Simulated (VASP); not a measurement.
Runs of VASP 6.6.1 on PtSe2. The structure is that of space group P-3m1 (No. 164), or close to it. The cells are those of the table. 

```tsv
cell	gap on the mesh (eV)	pressure (GPa)	largest force (eV/Å)
a = 3.724, b = 3.724, c = 4.910 Å, angles 90.0, 90.0, 120.0°, 3 atoms	none	8.6	0.84
a = 3.724, b = 3.724, c = 5.214 Å, angles 90.0, 90.0, 120.0°, 3 atoms	none	1.8	0.06
a = 3.836, b = 3.836, c = 4.910 Å, angles 90.0, 90.0, 120.0°, 3 atoms	none	(a)	0.16
a = 3.836, b = 3.836, c = 5.062 Å, angles 90.0, 90.0, 120.0°, 3 atoms	none	-3.3	0.22
```

Alike in all rows: task single point; level r2SCAN; potentials or basis VASP PAW PBE potentials, release 64 (Pt, Se); no spin polarisation; k mesh 12 × 12 × 10; cutoff (eV) 520; smearing gaussian 0.15 eV.

Fill in the values left out.

(a) -0.7.

Caveats: the PAW data sets were made with another functional, which shifts forces and pressure a little; spin-orbit coupling is left out, which moves the levels of the heavy elements; the cell stands under pressure (at least some runs); the cell stands under tension (at least some runs).

A k mesh can miss the band edges, and the runs leave out spin-orbit coupling on Pt, Se.

A gap of «none» marks levels without a gap at the run's occupations.

Cost: 4 timed runs behind this (r2SCAN single point; inputs of 3 atoms) took 12 to 14 min of wall time each, on one MPI rank of virtual AMD Turin. Launch command: `mpirun -np 1 vasp_std > vasp.out`. The hosts were shared with other jobs, which can slow a run.
